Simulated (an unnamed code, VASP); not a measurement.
## TaN: VASP beside the unnamed code

Contents of INCAR:

```
PREC     = Accurate       # precision mode
ENCUT    = 700            # plane-wave cutoff, eV
EDIFF    = 1E-6           # SCF threshold, eV
ISMEAR   = 0              # smearing method
SIGMA    = 0.15           # smearing width, eV
LREAL    = False          # projectors in reciprocal space
LASPH    = True           # aspherical terms in the spheres
NELM     = 120            # most SCF steps
ALGO     = Normal         # electronic algorithm
ISIF     = 2              # what is computed and relaxed
LWAVE    = False          # write WAVECAR
LCHARG   = True           # write CHGCAR
GGA      = PE             # functional
LELF     = True           # ELF
LVHAR    = True         
NBANDS   = 26             # bands
GGA_COMPAT= False
```

Contents of KPOINTS:

```
Automatic mesh
0
Gamma
  18 18 8
```

File POSCAR:

```
TaN
1.0
    3.0655238062      0.0000000000      0.0000000000
   -1.5327619031      2.6548214920      0.0000000000
    0.0000000000      0.0000000000      5.9353055006
Ta N
2 2
Direct
    0.3333333333      0.6666666667      0.0304880884
    0.6666666667      0.3333333333      0.5304880884
    0.3333333333      0.6666666667      0.3545119116
    0.6666666667      0.3333333333      0.8545119116
```

Input for the unnamed code:

```yaml
crystal:
  lattice:
    - [3.0655238062, 0.0, 0.0]
    - [-1.5327619031, 2.654821492, 0.0]
    - [0.0, 0.0, 5.9353055006]
  atoms:
    - { symbol: Ta, position: [0.3333333333, 0.6666666667, 0.0304880884] }
    - { symbol: Ta, position: [0.6666666667, 0.3333333333, 0.5304880884] }
    - { symbol: "N", position: [0.3333333333, 0.6666666667, 0.3545119116] }
    - { symbol: "N", position: [0.6666666667, 0.3333333333, 0.8545119116] }
basis:
  ecutwfc: 520.0
kpoints:
  mp_grid: { grid: [18, 18, 8] }
hamiltonian:
  xc: pbe
  pseudopotentials: { kind: paw, paw: { folder: soft_1 } }
scf:
  occupations: { method: gaussian, width: 0.15 }
output:
  forces: true
  stress: true
  eigenvalues: true
```

Alike in both runs: task single point; functional PBE; k mesh 18 × 18 × 8; occupations gaussian, width 0.15 eV; no spin polarisation.

|  | VASP | unnamed code |
| --- | --- | --- |
| version | VASP 6.6.1 | unnamed code |
| potentials or method | VASP PAW PBE potentials, release 64 (Ta_sv_GW, N) | scalar-relativistic, plane waves, PAW |
| plane-wave cutoff (eV) | 700 | 520 |
| valence electrons in the cell | 36 | 36 |

The unnamed code gave:

```
gap on the k mesh at the Fermi level (eV)                     : none
pressure (GPa)                                                : 25.5
traceless stress, the component that is largest in VASP (GPa) : 6.03
rms of the force components (eV/Å)                            : 0.069
```

Problem. Estimate VASP's values.

Solution. gap on the k mesh at the Fermi level (eV): none; pressure (GPa): 25.7; traceless stress, the component that is largest in VASP (GPa): 6.38; rms of the force components (eV/Å): 0.078.

Atom by atom the forces differ by 0.009 eV/Å (rms over components). A gap of «none» marks a metal or a gap that the smearing closes.

Spin-orbit coupling is off throughout.

How long it took:

- unnamed code: 20 s of wall time on 2 threads of an Arm Neoverse N1, started by `dft run input.yaml --threads 2 --pin off --max-ram 4096MiB --backend cpu --events-out ev --progress --plain --runs-dir out`.

Each time is that of a single run on a shared host, so it is rough. A time includes anything else that the run computed. The unnamed code was a development build.
